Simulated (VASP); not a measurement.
# BaTiO3 (Pm-3m) in VASP: notebook

Runs on BaTiO3. Level: LDA. Tasks: single point.

Program: VASP 6.6.1. These are calculated values, not measurements. Logs are shortened: lines on timing, memory, paths and dates and some standing lists are left out, and cuts for length are marked.

## (1) The cell of the first run

The structure is cubic, space group Pm-3m (No. 221). Conventional cell: a = 3.935 Å, b = 3.935 Å, c = 3.935 Å, α = 90.00°, β = 90.00°, γ = 90.00°. Ba (site symmetry m-3m) has 12 O at 2.78 Å and 8 Ti at 3.41 Å within 3.7 Å. Ti (site symmetry m-3m) has 6 O at 1.97 Å within 2.6 Å. O (site symmetry 4/mmm) has 2 Ti at 1.97 Å within 2.6 Å.

## (2) Single point, LDA (12.19 Å³/atom)

INCAR reads:

```
SYSTEM = BaTiO3
PREC = Accurate
ENCUT = 600
EDIFF = 1E-6
ISMEAR = 0
SIGMA = 0.02
LREAL = .False.
LASPH = .True.
NELM = 120
ALGO = Normal
ISIF = 2
LWAVE = .False.
LCHARG = .True.
GGA = CA
LELF = .True.
LVHAR = .True.
NBANDS = 28
GGA_COMPAT = .False.
```

KPOINTS reads:

```
regular mesh
0
Gamma
  8 8 8
  0 0 0
```

POSCAR reads:

```
BaTiO3
1.0
    3.9349000000      0.0000000000      0.0000000000
    0.0000000000      3.9349000000      0.0000000000
    0.0000000000      0.0000000000      3.9349000000
Ba Ti O
1 1 3
Direct
    0.0000000000      0.0000000000      0.0000000000
    0.5000000000      0.5000000000      0.5000000000
    0.5000000000      0.5000000000      0.0000000000
    0.5000000000      0.0000000000      0.5000000000
    0.0000000000      0.5000000000      0.5000000000
```

Potentials or basis: VASP PAW LDA potentials, release 64 (Ba_sv, Ti_sv, O).

On the command line:

```console
cat potpaw_LDA.64/Ba_sv/POTCAR potpaw_LDA.64/Ti_sv/POTCAR potpaw_LDA.64/O/POTCAR > POTCAR
mpirun -np 1 vasp_std > vasp.out
```

OUTCAR:

```text
SYSTEM = BaTiO3
   PREC = Accurate
   ENCUT = 600
   EDIFF = 1E-6
   ISMEAR = 0
   LREAL = .False.
   LASPH = .True.
   NELM = 120
   ISIF = 2
   GGA = CA

 ion  position               nearest neighbor table
   1  0.000  0.000  0.000-   3 2.78   4 2.78   5 2.78   4 2.78   5 2.78   3 2.78   5 2.78   5 2.78
                             3 2.78   4 2.78   4 2.78   3 2.78   2 3.41   2 3.41   2 3.41   2 3.41
   2  0.500  0.500  0.500-   3 1.97   4 1.97   5 1.97   3 1.97   4 1.97   5 1.97   1 3.41   1 3.41
                             1 3.41   1 3.41   1 3.41   1 3.41   1 3.41   1 3.41
   3  0.500  0.500  0.000-   2 1.97   2 1.97   1 2.78   1 2.78   1 2.78   1 2.78
   4  0.500  0.000  0.500-   2 1.97   2 1.97   1 2.78   1 2.78   1 2.78   1 2.78
   5  0.000  0.500  0.500-   2 1.97   2 1.97   1 2.78   1 2.78   1 2.78   1 2.78

  LATTYP: Found a simple cubic cell.
 ALAT       =     3.9349000000

  Lattice vectors:

 A1 = (   3.9349000000,   0.0000000000,   0.0000000000)
 A2 = (   0.0000000000,   3.9349000000,   0.0000000000)
 A3 = (   0.0000000000,   0.0000000000,   3.9349000000)

Analysis of symmetry for initial positions (statically):
=====================================================================
 Subroutine PRICEL returns:
 Original cell was already a primitive cell.

 Routine SETGRP: Setting up the symmetry group for a
 simple cubic supercell.

 Subroutine GETGRP returns: Found 48 space group operations
 (whereof 48 operations were pure point group operations)
 out of a pool of 48 trial point group operations.

The static configuration has the point symmetry O_h .

Analysis of symmetry for dynamics (positions and initial velocities):
=====================================================================
 Subroutine PRICEL returns:
 Original cell was already a primitive cell.

 Routine SETGRP: Setting up the symmetry group for a
 simple cubic supercell.

 Subroutine GETGRP returns: Found 48 space group operations
 (whereof 48 operations were pure point group operations)
 out of a pool of 48 trial point group operations.

The dynamic configuration has the point symmetry O_h .

 Subroutine INISYM returns: Found 48 space group operations
 (whereof 48 operations are pure point group operations),
 and found     1 'primitive' translations

----------------------------------------------------------------------------------------

                                     Primitive cell

  volume of cell :      60.9258

  direct lattice vectors                    reciprocal lattice vectors
     3.934900000  0.000000000  0.000000000     0.254136064  0.000000000  0.000000000
     0.000000000  3.934900000  0.000000000     0.000000000  0.254136064  0.000000000
     0.000000000  0.000000000  3.934900000     0.000000000  0.000000000  0.254136064

  length of vectors
     3.934900000  3.934900000  3.934900000     0.254136064  0.254136064  0.254136064

  position of ions in fractional coordinates (direct lattice)
     0.000000000  0.000000000  0.000000000
     0.500000000  0.500000000  0.500000000
     0.500000000  0.500000000  0.000000000
     0.500000000  0.000000000  0.500000000
     0.000000000  0.500000000  0.500000000

  ion indices of the primitive-cell ions
   primitive index   ion index
                 1           1
                 2           2
                 3           3
                 4           4
                 5           5

----------------------------------------------------------------------------------------

 KPOINTS: regular mesh

Automatic generation of k-mesh.
 Grid dimensions read from file:
 generate k-points for:    8    8    8

 Generating k-lattice:

  Cartesian coordinates                     Fractional coordinates (reciprocal lattice)
     0.031767008  0.000000000  0.000000000     0.125000000  0.000000000  0.000000000
     0.000000000  0.031767008  0.000000000     0.000000000  0.125000000  0.000000000
     0.000000000  0.000000000  0.031767008     0.000000000  0.000000000  0.125000000

  Length of vectors
     0.031767008  0.031767008  0.031767008

  Shift w.r.t. Gamma in fractional coordinates (k-lattice)
     0.000000000  0.000000000  0.000000000

 Subroutine IBZKPT returns following result:
 ===========================================

 Found     35 irreducible k-points:

 Following reciprocal coordinates:
            Coordinates               Weight
  0.000000  0.000000  0.000000      1.000000
  0.125000  0.000000  0.000000      6.000000
  0.250000  0.000000  0.000000      6.000000
  0.375000  0.000000  0.000000      6.000000
  0.500000  0.000000  0.000000      3.000000
  0.125000  0.125000  0.000000     12.000000
[... 16 lines left out ...]
  0.375000  0.375000  0.125000     24.000000
  0.500000  0.375000  0.125000     24.000000
 [... further k-points ...]
   k-points           NKPTS =     35   k-points in BZ     NKDIM =     35   number of bands    NBANDS=     28
   number of dos      NEDOS =    301   number of ions     NIONS =      5
   total plane-waves  NPLWV =  32768
   dimension x,y,z NGX =    32 NGY =   32 NGZ =   32
   dimension x,y,z NGXF=    64 NGYF=   64 NGZF=   64
   ions per type =               1   1   3
   NGX,Y,Z   is equivalent  to a cutoff of  13.52, 13.52, 13.52 a.u.
   NGXF,Y,Z  is equivalent  to a cutoff of  27.04, 27.04, 27.04 a.u.
 SYSTEM =  BaTiO3
   PREC   = accura    normal or accurate (medium, high low for compatibility)
   ISTART =      0    job   : 0-new  1-cont  2-samecut
   ICHARG =      2    charge: 1-file 2-atom 10-const
   ISPIN  =      1    spin polarized calculation?
   LNONCOLLINEAR =      F non collinear calculations
   LSORBIT =      F    spin-orbit coupling
   LASPH  =      T    aspherical Exc in radial PAW
   ENCUT  =  600.0 eV  44.10 Ry    6.64 a.u.   7.86  7.86  7.86*2*pi/ulx,y,z
   NELM   =    120;   NELMIN=  2; NELMDL= -5     # of ELM steps
   EDIFF  = 0.1E-05   stopping-criterion for ELM
   LREAL  =      F    real-space projection
   EDIFFG = 0.1E-04   stopping-criterion for IOM
   NSW    =      0    number of steps for IOM
   IBRION =     -1    ionic relax: 0-MD 1-quasi-New 2-CG
   NFREE  =      0    steps in history (QN), initial steepest desc. (CG)
   ISIF   =      2    stress and relaxation
   ISYM   =      2    0-nonsym 1-usesym 2-fastsym
   POTIM  = 0.5000    time-step for ionic-motion
   TEBEG  =    0.0;   TEEND  =   0.0 temperature during run
   PSTRESS=    0.0 pullay stress
   NELECT =      40.0000    total number of electrons
   NUPDOWN=      -1.0000    fix difference up-down
   EMIN   =  10.00;   EMAX   =-10.00  energy-range for DOS
   EFERMI =   0.00;   METHOD = LEGACY
   ISMEAR =     0;   SIGMA  =   0.02  broadening in eV -4-tet -1-fermi 0-gaus
   EFERMI_NEDOS =   21; number of points for ismear=-14 and -15
   IALGO  =     38    algorithm
   IMIX   =      4    mixing-type and parameters
     AMIX     =   0.40;   BMIX     =  1.00
     AMIX_MAG =   1.60;   BMIX_MAG =  1.00
  volume/ion in A,a.u.               =      12.19        82.23
  Fermi-wavevector in a.u.,A,eV,Ry     =   1.422857  2.688809 27.545279  2.024521
  Thomas-Fermi vector in A             =   2.543516
   LORBIT       =      0    0 simple, 1 ext, 2 COOP (PROOUT), +10 PAW based schemes
   GGA     = CA    functional components
   LHFCALC =     F    Hartree Fock is set to
   AEXX    =    0.0000 exact exchange contribution
   IVDW    =     0    specifies the selected vdW correction
   LEPSILON=     F    determine dielectric tensor
   LRPA    =     F    only Hartree local field effects (RPA)
 non-spin polarized calculation
 Gauss-broadening in eV      SIGMA  =   0.02
  energy-cutoff  :      600.00
  volume of cell :       60.93
 maximum number of plane-waves:      2048
 NGX is ok and might be reduce to    32
   NGX = 15   NGY = 15   NGZ = 15

 number of electron      39.9999974 magnetization

 Free energy of the ion-electron system (eV)
  ---------------------------------------------------
  ext. energy  EPLUGINS =         0.00000000
  ---------------------------------------------------
  free energy    TOTEN  =       -44.15659975 eV

  energy without entropy =      -44.15659975  energy(sigma->0) =      -44.15659975

 E-fermi :   4.0138     XC(G=0): -12.0005

 val. band max:        3.9331562020   @ k =   0.5000   0.5000   0.5000
 cond. band min:       5.6822575700   @ k =   0.0000   0.0000   0.0000
 fundamental gap:      1.7491013680
 Fermi energy:         4.0137905302

 k-point     1 :       0.0000    0.0000    0.0000
  band No.  band energies     occupation
      1     -51.7402      2.00000
      2     -28.3865      2.00000
      3     -28.3865      2.00000
      4     -28.3865      2.00000
      5     -20.6231      2.00000
      6     -12.7591      2.00000
[... 20 lines left out ...]
     27       8.8896      0.00000
     28      11.7180      0.00000

 k-point     2 :       0.1250    0.0000    0.0000
  band No.  band energies     occupation
      1     -51.7400      2.00000
      2     -28.3969      2.00000
      3     -28.3861      2.00000
      4     -28.3861      2.00000
      5     -20.5998      2.00000
      6     -12.7801      2.00000
[... 20 lines left out ...]
     27       9.2275      0.00000
     28      12.1049      0.00000

 k-point     3 :       0.2500    0.0000    0.0000
  band No.  band energies     occupation
      1     -51.7395      2.00000
      2     -28.4217      2.00000
      3     -28.3851      2.00000
      4     -28.3851      2.00000
      5     -20.5428      2.00000
      6     -12.8943      2.00000
[... 20 lines left out ...]
     27      10.1169      0.00000
     28      12.5108      0.00000

 k-point     4 :       0.3750    0.0000    0.0000
  band No.  band energies     occupation
      1     -51.7390      2.00000
      2     -28.4463      2.00000
      3     -28.3840      2.00000
      4     -28.3840      2.00000
      5     -20.4841      2.00000
      6     -13.0535      2.00000
[... 578 lines left out ...]
     27      12.5215      0.00000
     28      12.7460      0.00000

 k-point    23 :       0.3750    0.3750    0.1250
  band No.  band energies     occupation
      1     -51.7375      2.00000
      2     -28.4419      2.00000
      3     -28.4412      2.00000
      4     -28.3916      2.00000
      5     -20.3784      2.00000
      6     -12.5332      2.00000
[... 20 lines left out ...]
     27      12.4643      0.00000
     28      13.1223      0.00000

 k-point    24 :       0.5000    0.3750    0.1250
  band No.  band energies     occupation
      1     -51.7373      2.00000
      2     -28.4514      2.00000
      3     -28.4409      2.00000
      4     -28.3911      2.00000
      5     -20.3624      2.00000
      6     -12.4721      2.00000
[... 20 lines left out ...]
     27      12.3281      0.00000
     28      13.2544      0.00000

 [... further k-points ...]

------------------------ aborting loop because EDIFF is reached ----------------------------------------

  FORCE on cell =-STRESS in cart. coord.  units (eV):
  Direction    XX          YY          ZZ          XY          YZ          ZX
  --------------------------------------------------------------------------------------
  -------------------------------------------------------------------------------------
  Total        0.8759934      0.8759934      0.8759934      0.0000000     -0.0000000      0.0000000
  in kB       23.0361731     23.0361731     23.0361731      0.0000000     -0.0000000      0.0000000
  external PRESSURE =      23.0361731 kB  Pullay stress =       0.0000000 kB

 VOLUME and BASIS-vectors are now :
 -----------------------------------------------------------------------------
  energy-cutoff  :      600.00
  volume of cell :       60.93
      direct lattice vectors                 reciprocal lattice vectors
     3.934900000  0.000000000  0.000000000     0.254136064  0.000000000  0.000000000
     0.000000000  3.934900000  0.000000000     0.000000000  0.254136064  0.000000000
     0.000000000  0.000000000  3.934900000     0.000000000  0.000000000  0.254136064

 POSITION                                       TOTAL-FORCE (eV/Angst)
 -----------------------------------------------------------------------------------
      0.00000      0.00000      0.00000         0.000000      0.000000      0.000000
      1.96745      1.96745      1.96745         0.000000      0.000000      0.000000
      1.96745      1.96745      0.00000         0.000000      0.000000      0.000000
      1.96745      0.00000      1.96745         0.000000      0.000000      0.000000
      0.00000      1.96745      1.96745         0.000000      0.000000      0.000000
 -----------------------------------------------------------------------------------
    total drift:                                0.000000     -0.000000     -0.000000

  FREE ENERGIE OF THE ION-ELECTRON SYSTEM (eV)
  ---------------------------------------------------
  free  energy   TOTEN  =       -44.1565997484 eV

  energy  without entropy=      -44.1565997484  energy(sigma->0) =      -44.15659975
```

It took 43 s on 1 thread of Intel Xeon 8481C, shared host; peak memory 0.2 GiB.

Results:

* Free energy: -44.1566 eV
* Pressure: 2.3 GPa
* Band gap on the k mesh: 1.75 eV (least direct gap 1.84 eV)

Levels at points of the mesh, in eV from the valence-band top:
| k point | band 17 | band 18 | band 19 | band 20 | band 21 | band 22 | band 23 | band 24 |
| --- | --- | --- | --- | --- | --- | --- | --- | --- |
| (0.00, 0.00, 0.00) | -1.20 | -0.09 | -0.09 | -0.09 | 1.75 | 1.75 | 1.75 | 4.29 |
| (0.50, 0.00, 0.00) | -1.92 | -1.92 | -0.72 | -0.72 | 1.94 | 3.72 | 3.72 | 4.31 |
| (0.50, 0.50, 0.00) | -1.71 | -0.83 | -0.83 | -0.10 | 3.73 | 3.73 | 4.15 | 5.23 |
| (0.50, 0.50, 0.50) | -2.38 | 0.00 | 0.00 | 0.00 | 4.47 | 4.47 | 4.47 | 6.89 |

Caveat: spin-orbit coupling is left out, which moves the levels of the heavy elements.

## (3) Single point, LDA

This run uses another cell than the first one, of 11.82 Å³/atom.

INCAR reads:

```
PREC = Accurate
ENCUT = 600
EDIFF = 1E-6
ISMEAR = 0
SIGMA = 0.05
LREAL = F
LASPH = T
NELM = 120
ALGO = Normal
ISIF = 2
LWAVE = F
LCHARG = F
NBANDS = 28
GGA_COMPAT = F
```

KPOINTS reads:

```
Automatic mesh
0
Gamma
  4 4 4
```

POSCAR: that of step 2 with these lines changed.

```diff
@@ -2,5 +2,5 @@
 1.0
-    3.9349000000      0.0000000000      0.0000000000
-    0.0000000000      3.9349000000      0.0000000000
-    0.0000000000      0.0000000000      3.9349000000
+    3.8946739858      0.0000000000      0.0000000000
+    0.0000000000      3.8946739858      0.0000000000
+    0.0000000000      0.0000000000      3.8946739858
 Ba Ti O
```

Potentials or basis: VASP PAW LDA potentials, release 64 (Ba_sv, Ti_sv, O).

On the command line:

```console
cat potpaw_LDA.64/Ba_sv/POTCAR potpaw_LDA.64/Ti_sv/POTCAR potpaw_LDA.64/O/POTCAR > POTCAR
mpirun -np 1 vasp_std > vasp.out
```

Wall time 21 s (1 thread of Intel Xeon 8481C, shared host); peak memory 0.16 GiB.

The run converged. Its results:

| Item | Value |
| --- | --- |
| Free energy | -44.0689 eV |
| Pressure | 9.2 GPa |
| Band gap on the k mesh | 1.78 eV (least direct gap 1.83 eV) |

Levels at points of the mesh, in eV from the valence-band top:
```
           k point  band 17  band 18  band 19  band 20  band 21  band 22  band 23  band 24
(0.00, 0.00, 0.00)    -1.25    -0.05    -0.05    -0.05     1.78     1.78     1.78     4.48
(0.50, 0.00, 0.00)    -1.96    -1.96    -0.71    -0.71     1.99     3.86     3.86     4.52
(0.50, 0.50, 0.00)    -1.68    -0.80    -0.80    -0.10     3.87     3.87     4.31     5.49
(0.50, 0.50, 0.50)    -2.35     0.00     0.00     0.00     4.65     4.65     4.65     7.04
```

Caveat: the cell stands under pressure; spin-orbit coupling is left out, which moves the levels of the heavy elements. A k mesh can miss the band edges.

[end of part 1 of 2]
